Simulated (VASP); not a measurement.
Input of a VASP 6.6.1 run:

INCAR

```
ALGO = Normal
EDIFF = 1E-7
EDIFFG = -0.002
ENCUT = 600
GGA = PE
GGA_COMPAT = F
IBRION = 2
ISIF = 3
ISMEAR = 0
IVDW = 12
LASPH = T
LCHARG = F
LREAL = F
LWAVE = F
NELM = 120
NELMIN = 4
NSW = 80
PREC = Accurate
PSTRESS = 200.0
SIGMA = 0.01
```

File KPOINTS:

```
k-points
0
Gamma
  8 8 5
```

File POSCAR:

```
BN
1.0
    2.5360000000      0.0000000000      0.0000000000
   -1.2680000000      2.1962404240      0.0000000000
    0.0000000000      0.0000000000      4.1990000000
B N
2 2
Direct
    0.6666666667      0.3333333333      0.0000000000
    0.3333333333      0.6666666667      0.5000000000
    0.6666666667      0.3333333333      0.3750000000
    0.3333333333      0.6666666667      0.8750000000
```

Potentials or basis: VASP PAW PBE potentials, release 64 (B, N).

Command:

```console
$ cat potpaw_PBE.64/B/POTCAR potpaw_PBE.64/N/POTCAR > POTCAR
$ mpirun -np 1 vasp_std > vasp.out
```

**Question.** Predict the band gap on the k mesh.

**Answer.** 5.41 eV (least direct gap 8.53 eV).

**Question.** Estimate the relaxed cell.

**Answer.** a = 2.501 Å, b = 2.501 Å, c = 4.138 Å, α = 90.00°, β = 90.00°, γ = 120.00°.

**Question.** Predict the relaxed volume.

**Answer.** 5.60 Å³/atom.

Step by step:
| step | energy change (eV) | largest force (eV/Å) | pressure (GPa) | volume (Å³) |
| --- | --- | --- | --- | --- |
| 1 | 0.0000 | 0.0559 | 2.17 | 23.39 |
| 2 | 0.3037 | 0.0225 | 46.68 | 21.25 |
| 3 | 0.0637 | 0.0329 | 19.80 | 22.43 |
| 4 | 0.0661 | 0.0322 | 20.19 | 22.41 |
| 5 | 0.0660 | 0.0430 | 20.14 | 22.41 |
| 6 | 0.0660 | 0.0004 | 20.16 | 22.41 |
| 7 | 0.0641 | 0.0004 | 19.86 | 22.43 |
| 8 | 0.0650 | 0.0000 | 20.00 | 22.42 |

Caveat: the cell is relaxed towards a set pressure, so the run minimises the enthalpy, not the energy. A hybrid or GW would open this gap; PBE tends to underestimate it.

The PBE+D3(BJ) cell relaxation behind this (4 atoms in its input) took 27 s on one MPI rank of Intel Xeon 8481C. The host was shared, so the time is rough.
